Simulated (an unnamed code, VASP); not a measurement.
# Two plane-wave programs on Ta2F

```
Ta F
1.0
     6.77275    0.00000    0.10474
     0.00000    2.77294    0.00000
    -1.15259    0.00000    5.17795
Ta F
4 2
Cartesian
  4.1647 1.7055 2.2401
  2.0318 0.3190 0.4536
  1.4555 1.0675 3.0426
  3.5884 2.4539 4.8291
  0.0000 0.0000 0.0000
  -0.5763 1.3865 2.5890
```

Alike in both runs: functional PBE; k mesh 6 × 10 × 6; occupations gaussian, width 0.1 eV; no spin polarisation.

The unnamed code relaxed the structure, and its values are those at the end. VASP's run is a single point on that final structure, the one shown.

```csv
,VASP,unnamed code
version,VASP 6.6.1,unnamed code
potentials or method,"VASP PAW PBE potentials, release 64 (Ta_sv_GW, F)","scalar-relativistic, plane waves, PAW"
plane-wave cutoff (eV),700,420
valence electrons in the cell,66,66
```

```tsv
	VASP	unnamed code	unnamed code less VASP
gap on the k mesh at the Fermi level (eV)	none	none	-
pressure (GPa)	-0.4	0.0	+0.40
rms of the force components (eV/Å)	0.011	0.001	-0.0096
```

A gap of «none» marks a metal or a gap that the smearing closes. The functional is the same, so the differences come from potentials, cutoffs and numerics.

Neither program's run includes spin-orbit coupling.

Run times:

|  | unnamed code | VASP |
| --- | --- | --- |
| wall time | 213 s | not given |
| run on | 1 thread | 1 core |
| processor | Intel Xeon 6975P-C (Granite Rapids) | Intel Xeon 6975P-C (Granite Rapids) |
| launch command | `dft run input.yaml --threads 1 --pin off --max-ram 2560MiB --backend cpu --events-out ev --progress --plain --runs-dir out` | `mpirun -np 1 vasp_std > vasp.out` |

Each run was timed once on a host shared with other jobs, which can slow it. The unnamed code's time covers its whole relaxation, of 17 steps. The unnamed code was a development build.
